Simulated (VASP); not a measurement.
# H (I4/mmm) in VASP: further runs

The runs below take H through single point, relaxation of cell and atoms, with LDA.

Everything below comes from runs of VASP 6.6.1. Logs are shortened: lines on timing, memory, paths and dates and some standing lists are left out, and cuts for length are marked.

## 1. The cell of the first run

The structure is tetragonal, space group I4/mmm (No. 139). Conventional cell: a = 2.820 Å, b = 2.820 Å, c = 3.861 Å, α = 90.00°, β = 90.00°, γ = 90.00°. H (site symmetry 4mm) has 1 H at 0.77 Å within 1.1 Å.

## 2. Single point, LDA

INCAR reads:

```
SYSTEM = H
PREC = Accurate ; ENCUT = 500
EDIFF = 1E-6 ; ISMEAR = 0
SIGMA = 0.02 ; LREAL = .FALSE.
LASPH = .TRUE. ; NELM = 120
ALGO = Normal ; ISIF = 2
LWAVE = .FALSE. ; LCHARG = .TRUE.
LELF = .TRUE. ; LVHAR = .TRUE.
NBANDS = 8 ; GGA_COMPAT = .FALSE.
```

KPOINTS reads:

```
Automatic mesh
0
G
  12 12 12
  0 0 0
```

POSCAR reads:

```
H
1.0
   -1.4101919662      1.4101919662      1.9306203762
    1.4101919662     -1.4101919662      1.9306203762
    1.4101919662      1.4101919662     -1.9306203762
H
2
Direct
    0.9001519543      0.9001519543      0.0000000000
    0.0998480457      0.0998480457      0.0000000000
```

Potentials or basis: VASP PAW LDA potentials, release 64 (H).

Command:

```bash
$ cat potpaw_LDA.64/H/POTCAR > POTCAR
$ mpirun -np 1 vasp_std > vasp.out
```

OUTCAR:

```text
SYSTEM = H
   PREC = Accurate
   ENCUT = 500
   EDIFF = 1E-6
   ISMEAR = 0
   LREAL = .FALSE.
   LASPH = .TRUE.
   NELM = 120
   ISIF = 2

 ion  position               nearest neighbor table
   1  0.900  0.900  0.000-   2 0.77
   2  0.100  0.100  0.000-   1 0.77

  LATTYP: Found a body centered tetragonal cell.
 ALAT       =     2.8203839324
 C/A-ratio  =     1.3690479186

  Lattice vectors:

 A1 = (  -1.4101919662,   1.4101919662,   1.9306203762)
 A2 = (   1.4101919662,  -1.4101919662,   1.9306203762)
 A3 = (   1.4101919662,   1.4101919662,  -1.9306203762)

Analysis of symmetry for initial positions (statically):
=====================================================================
 Subroutine PRICEL returns:
 Original cell was already a primitive cell.

 Routine SETGRP: Setting up the symmetry group for a
 body centered tetragonal supercell.

 Subroutine GETGRP returns: Found 16 space group operations
 (whereof 16 operations were pure point group operations)
 out of a pool of 16 trial point group operations.

The static configuration has the point symmetry D_4h.

Analysis of symmetry for dynamics (positions and initial velocities):
=====================================================================
 Subroutine PRICEL returns:
 Original cell was already a primitive cell.

 Routine SETGRP: Setting up the symmetry group for a
 body centered tetragonal supercell.

 Subroutine GETGRP returns: Found 16 space group operations
 (whereof 16 operations were pure point group operations)
 out of a pool of 16 trial point group operations.

The dynamic configuration has the point symmetry D_4h.

 Subroutine INISYM returns: Found 16 space group operations
 (whereof 16 operations are pure point group operations),
 and found     1 'primitive' translations

----------------------------------------------------------------------------------------

                                     Primitive cell

  volume of cell :      15.3572

  direct lattice vectors                    reciprocal lattice vectors
    -1.410191966  1.410191966  1.930620376     0.000000000  0.354561657  0.258984110
     1.410191966 -1.410191966  1.930620376     0.354561657  0.000000000  0.258984110
     1.410191966  1.410191966 -1.930620376     0.354561657  0.354561657  0.000000000

  length of vectors
     2.775712125  2.775712125  2.775712125     0.439074866  0.439074866  0.501425904

  position of ions in fractional coordinates (direct lattice)
     0.900151954  0.900151954  0.000000000
     0.099848046  0.099848046  0.000000000

  ion indices of the primitive-cell ions
   primitive index   ion index
                 1           1
                 2           2

----------------------------------------------------------------------------------------

 KPOINTS: Automatic mesh

Automatic generation of k-mesh.
 Grid dimensions read from file:
 generate k-points for:   12   12   12

 Generating k-lattice:

  Cartesian coordinates                     Fractional coordinates (reciprocal lattice)
     0.000000000  0.029546805  0.021582009     0.083333333  0.000000000  0.000000000
     0.029546805  0.000000000  0.021582009     0.000000000  0.083333333  0.000000000
     0.029546805  0.029546805  0.000000000     0.000000000  0.000000000  0.083333333

  Length of vectors
     0.036589572  0.036589572  0.041785492

  Shift w.r.t. Gamma in fractional coordinates (k-lattice)
     0.000000000  0.000000000  0.000000000

 Subroutine IBZKPT returns following result:
 ===========================================

 Found    163 irreducible k-points:

 Following reciprocal coordinates:
            Coordinates               Weight
  0.000000  0.000000  0.000000      1.000000
  0.083333 -0.000000  0.000000      8.000000
  0.166667 -0.000000  0.000000      8.000000
  0.250000  0.000000  0.000000      8.000000
  0.333333 -0.000000  0.000000      8.000000
  0.416667  0.000000 -0.000000      8.000000
[... 16 lines left out ...]
  0.500000  0.166667  0.000000     16.000000
 -0.416667  0.166667  0.000000     16.000000
 [... further k-points ...]
   k-points           NKPTS =    163   k-points in BZ     NKDIM =    163   number of bands    NBANDS=      8
   number of dos      NEDOS =    301   number of ions     NIONS =      2
   total plane-waves  NPLWV =   8000
   dimension x,y,z NGX =    20 NGY =   20 NGZ =   20
   dimension x,y,z NGXF=    40 NGYF=   40 NGZF=   40
   ions per type =               2
   NGX,Y,Z   is equivalent  to a cutoff of  11.98, 11.98, 11.98 a.u.
   NGXF,Y,Z  is equivalent  to a cutoff of  23.96, 23.96, 23.96 a.u.
 SYSTEM =  H
   PREC   = accura    normal or accurate (medium, high low for compatibility)
   ISTART =      0    job   : 0-new  1-cont  2-samecut
   ICHARG =      2    charge: 1-file 2-atom 10-const
   ISPIN  =      1    spin polarized calculation?
   LNONCOLLINEAR =      F non collinear calculations
   LSORBIT =      F    spin-orbit coupling
   LASPH  =      T    aspherical Exc in radial PAW
   ENCUT  =  500.0 eV  36.75 Ry    6.06 a.u.   5.06  5.06  5.06*2*pi/ulx,y,z
   NELM   =    120;   NELMIN=  2; NELMDL= -5     # of ELM steps
   EDIFF  = 0.1E-05   stopping-criterion for ELM
   LREAL  =      F    real-space projection
   EDIFFG = 0.1E-04   stopping-criterion for IOM
   NSW    =      0    number of steps for IOM
   IBRION =     -1    ionic relax: 0-MD 1-quasi-New 2-CG
   NFREE  =      0    steps in history (QN), initial steepest desc. (CG)
   ISIF   =      2    stress and relaxation
   ISYM   =      2    0-nonsym 1-usesym 2-fastsym
   POTIM  = 0.5000    time-step for ionic-motion
   TEBEG  =    0.0;   TEEND  =   0.0 temperature during run
   PSTRESS=    0.0 pullay stress
   NELECT =       2.0000    total number of electrons
   NUPDOWN=      -1.0000    fix difference up-down
   EMIN   =  10.00;   EMAX   =-10.00  energy-range for DOS
   EFERMI =   0.00;   METHOD = LEGACY
   ISMEAR =     0;   SIGMA  =   0.02  broadening in eV -4-tet -1-fermi 0-gaus
   EFERMI_NEDOS =   21; number of points for ismear=-14 and -15
   IALGO  =     38    algorithm
   IMIX   =      4    mixing-type and parameters
     AMIX     =   0.40;   BMIX     =  1.00
     AMIX_MAG =   1.60;   BMIX_MAG =  1.00
  volume/ion in A,a.u.               =       7.68        51.82
  Fermi-wavevector in a.u.,A,eV,Ry     =   0.829813  1.568120  9.368837  0.688590
  Thomas-Fermi vector in A             =   1.942424
   LORBIT       =      0    0 simple, 1 ext, 2 COOP (PROOUT), +10 PAW based schemes
   GGA     = CA    functional components
   LHFCALC =     F    Hartree Fock is set to
   AEXX    =    0.0000 exact exchange contribution
   IVDW    =     0    specifies the selected vdW correction
   LEPSILON=     F    determine dielectric tensor
   LRPA    =     F    only Hartree local field effects (RPA)
 non-spin polarized calculation
 Gauss-broadening in eV      SIGMA  =   0.02
  energy-cutoff  :      500.00
  volume of cell :       15.36
 maximum number of plane-waves:       404
   NGX = 11   NGY = 11   NGZ = 11

 number of electron       2.0000001 magnetization

 Free energy of the ion-electron system (eV)
  ---------------------------------------------------
  ext. energy  EPLUGINS =         0.00000000
  ---------------------------------------------------
  free energy    TOTEN  =        -6.80966214 eV

  energy without entropy =       -6.80966214  energy(sigma->0) =       -6.80966214

 E-fermi :  -6.2130     XC(G=0):  -7.2837

 val. band max:       -6.4375589713   @ k =   0.5000   0.5000   0.5000
 cond. band min:       0.7316093549   @ k =   0.5000   0.0000   0.0000
 fundamental gap:      7.1691683261
 Fermi energy:        -6.2129697363

 k-point     1 :       0.0000    0.0000    0.0000
  band No.  band energies     occupation
      1     -11.2611      2.00000
      2      10.1140      0.00000
      3      12.6316      0.00000
      4      20.9533      0.00000
      5      20.9533      0.00000
      6      22.5056      0.00000
      7      22.5056      0.00000
      8      24.2132      0.00000

 k-point     2 :       0.0833   -0.0000    0.0000
  band No.  band energies     occupation
      1     -11.1092      2.00000
      2       9.2026      0.00000
      3      12.9894      0.00000
      4      19.2747      0.00000
      5      20.0920      0.00000
      6      22.6916      0.00000
      7      23.6250      0.00000
      8      24.2014      0.00000

 k-point     3 :       0.1667   -0.0000    0.0000
  band No.  band energies     occupation
      1     -10.6652      2.00000
      2       7.3001      0.00000
      3      13.3616      0.00000
      4      17.0408      0.00000
      5      19.0596      0.00000
      6      23.5485      0.00000
      7      24.6797      0.00000
      8      25.1333      0.00000

 k-point     4 :       0.2500    0.0000    0.0000
  band No.  band energies     occupation
      1      -9.9700      2.00000
      2       5.0913      0.00000
      3      13.4471      0.00000
      4      15.4528      0.00000
      5      18.3215      0.00000
      6      23.2770      0.00000
      7      23.5301      0.00000
      8      24.8040      0.00000

 k-point     5 :       0.3333   -0.0000    0.0000
  band No.  band energies     occupation
      1      -9.1198      2.00000
      2       2.9777      0.00000
      3      13.3094      0.00000
      4      14.5574      0.00000
      5      17.8910      0.00000
      6      22.1310      0.00000
      7      22.2203      0.00000
      8      23.4001      0.00000
[... 177 lines left out ...]
 k-point    22 :       0.4167    0.1667    0.0000
  band No.  band energies     occupation
      1      -7.7021      2.00000
      2       1.3904      0.00000
      3       9.2016      0.00000
      4      13.5952      0.00000
      5      16.1041      0.00000
      6      21.6666      0.00000
      7      23.5596      0.00000
      8      29.0964      0.00000

 k-point    23 :       0.5000    0.1667    0.0000
  band No.  band energies     occupation
      1      -7.8473      2.00000
      2       1.7600      0.00000
      3       9.3448      0.00000
      4      13.2131      0.00000
      5      15.8228      0.00000
      6      22.1043      0.00000
      7      24.2160      0.00000
      8      27.5893      0.00000

 k-point    24 :      -0.4167    0.1667    0.0000
  band No.  band energies     occupation
      1      -8.4933      2.00000
      2       3.0824      0.00000
      3       9.7492      0.00000
      4      13.2321      0.00000
      5      16.0636      0.00000
      6      22.7399      0.00000
      7      23.7555      0.00000
      8      25.8554      0.00000

 [... further k-points ...]

------------------------ aborting loop because EDIFF is reached ----------------------------------------

  FORCE on cell =-STRESS in cart. coord.  units (eV):
  Direction    XX          YY          ZZ          XY          YZ          ZX
  --------------------------------------------------------------------------------------
  -------------------------------------------------------------------------------------
  Total       -0.0359836     -0.0359836     -0.0276062      0.0000000      0.0000000      0.0000000
  in kB       -3.7540689     -3.7540689     -2.8800759      0.0000000      0.0000000      0.0000000
  external PRESSURE =      -3.4627379 kB  Pullay stress =       0.0000000 kB

 VOLUME and BASIS-vectors are now :
 -----------------------------------------------------------------------------
  energy-cutoff  :      500.00
  volume of cell :       15.36
      direct lattice vectors                 reciprocal lattice vectors
    -1.410191966  1.410191966  1.930620376     0.000000000  0.354561657  0.258984110
     1.410191966 -1.410191966  1.930620376     0.354561657  0.000000000  0.258984110
     1.410191966  1.410191966 -1.930620376     0.354561657  0.354561657  0.000000000

 POSITION                                       TOTAL-FORCE (eV/Angst)
 -----------------------------------------------------------------------------------
      0.00000      0.00000      3.47570        -0.000000     -0.000000     -0.018775
      0.00000      0.00000      0.38554         0.000000      0.000000      0.018775
 -----------------------------------------------------------------------------------
    total drift:                                0.000000      0.000000     -0.000000

  FREE ENERGIE OF THE ION-ELECTRON SYSTEM (eV)
  ---------------------------------------------------
  free  energy   TOTEN  =        -6.8096621368 eV

  energy  without entropy=       -6.8096621368  energy(sigma->0) =       -6.80966214
```

It took 7.7 s on 1 thread of Intel Xeon Platinum 8375C at 2.90GHz (Ice Lake), shared host; peak memory 0.11 GiB.

Results:

```yaml
Free_energy: -6.8097 eV
Pressure: -0.3 GPa
Largest_force: 0.019 eV/Å
Band_gap_on_the_k_mesh: 7.17 eV (least direct gap 7.70 eV)
```

Forces on the atoms (eV/Å):
```
H    0.000  0.000 -0.019
H    0.000  0.000  0.019
```

Levels at points of the mesh, in eV from the valence-band top:
```csv
k point,band 1,band 2,band 3,band 4,band 5,band 6
"(0.00, 0.00, 0.00)",-4.82,16.55,19.07,27.39,27.39,28.94
"(0.50, 0.00, 0.00)",-1.54,7.17,19.40,20.58,24.11,27.25
"(0.50, 0.50, 0.00)",-0.77,10.06,14.13,17.07,19.73,20.46
"(0.50, 0.50, 0.50)",0.00,7.70,15.60,18.33,18.33,20.72
```

## 3. Relaxation of cell and atoms, LDA

This run uses another cell than the first one, of 7.92 Å³/atom.

INCAR reads:

```
SYSTEM = H
ALGO     = Normal         ! electronic algorithm
EDIFF    = 1E-7           ! SCF threshold, eV
EDIFFG   = -0.005         ! ionic threshold
ENCUT    = 500            ! plane-wave cutoff, eV
GGA      = CA             ! functional
GGA_COMPAT= .False.      
IBRION   = 2              ! ionic algorithm
ISIF     = 3              ! what is computed and relaxed
ISMEAR   = 0              ! smearing method
LASPH    = .True.         ! aspherical terms in the spheres
LCHARG   = .False.        ! write CHGCAR
LREAL    = .False.        ! projectors in reciprocal space
LWAVE    = .False.        ! write WAVECAR
NELM     = 120            ! most SCF steps
NELMIN   = 4            
NSW      = 100            ! ionic steps
PREC     = Accurate       ! precision mode
SIGMA    = 0.02           ! smearing width, eV
```

KPOINTS reads:

```
k-points
0
Gamma
  12 12 12
  0 0 0
```

POSCAR reads:

```
H
1.0
   -1.4251110586      1.4251110586      1.9499249096
    1.4251110586     -1.4251110586      1.9499249096
    1.4251110586      1.4251110586     -1.9499249096
H
2
Direct
    0.9012127228      0.9012127228      0.0000000000
    0.0987872772      0.0987872772      0.0000000000
```

Potentials or basis: VASP PAW LDA potentials, release 64 (H).

Command:

```bash
$ cat potpaw_LDA.64/H/POTCAR > POTCAR
$ mpirun -np 1 vasp_std > vasp.out
```

It took 19 s on 1 thread of Intel Xeon Platinum 8375C at 2.90GHz (Ice Lake), shared host; peak memory 0.12 GiB.

Results (log left out):

```
Free energy                           : -6.8115 eV
Relaxed volume                        : 7.33 Å³/atom
Relaxed cell                          : a = 2.733 Å, b = 2.733 Å, c = 2.733 Å, α = 118.93°, β = 118.93°, γ = 91.86°
Space group after relaxing (to 0.1 Å) : I4/mmm (No. 139)
Energy gained by relaxing             : 1.1 meV/atom
Ionic steps                           : 9
Pressure after relaxing               : 0.0 GPa
Largest force after relaxing          : 0.004 eV/Å
Band gap on the k mesh                : 7.01 eV (least direct gap 7.57 eV)
```

Forces in eV/Å, atoms in the order of the input:
```
H    0.000  0.000 -0.004
H    0.000  0.000  0.004
```

The path:
| step | energy change (eV) | largest force (eV/Å) | pressure (GPa) | volume (Å³) |
| --- | --- | --- | --- | --- |
| 1 | 0.0000 | 0.0375 | -0.45 | 15.84 |
| 2 | -0.0001 | 0.0562 | -0.67 | 15.79 |
| 3 | -0.0001 | 0.0537 | -0.67 | 15.79 |
| 4 | -0.0002 | 0.0526 | -0.65 | 15.76 |
| 5 | -0.0005 | 0.0491 | -0.62 | 15.69 |
| 6 | -0.0009 | 0.0420 | -0.53 | 15.53 |
| 7 | -0.0017 | 0.0268 | -0.36 | 15.21 |
| 8 | -0.0022 | 0.0069 | 0.05 | 14.60 |
| 9 | -0.0022 | 0.0042 | 0.01 | 14.65 |

Final structure:
```xyz
2
Lattice="-1.3883 1.3883 1.9005 1.3883 -1.3883 1.9005 1.3883 1.3883 -1.9005" Properties=species:S:1:pos:R:3 pbc="T T T"
H     0.0000    0.0000    3.4154
H     0.0000    0.0000    0.3857
```

Levels at points of the mesh, in eV from the valence-band top:
| k point | band 1 | band 2 | band 3 | band 4 | band 5 |
| --- | --- | --- | --- | --- | --- |
| (0.00, 0.00, 0.00) | -5.15 | 17.01 | 19.37 | 27.96 | 27.96 |
| (0.50, 0.00, 0.00) | -1.66 | 7.01 | 19.78 | 20.93 | 24.55 |
| (0.50, 0.50, 0.00) | -0.83 | 10.00 | 14.23 | 17.28 | 20.02 |
| (0.50, 0.50, 0.50) | 0.00 | 7.57 | 15.71 | 18.56 | 18.56 |

A k mesh can miss the band edges.
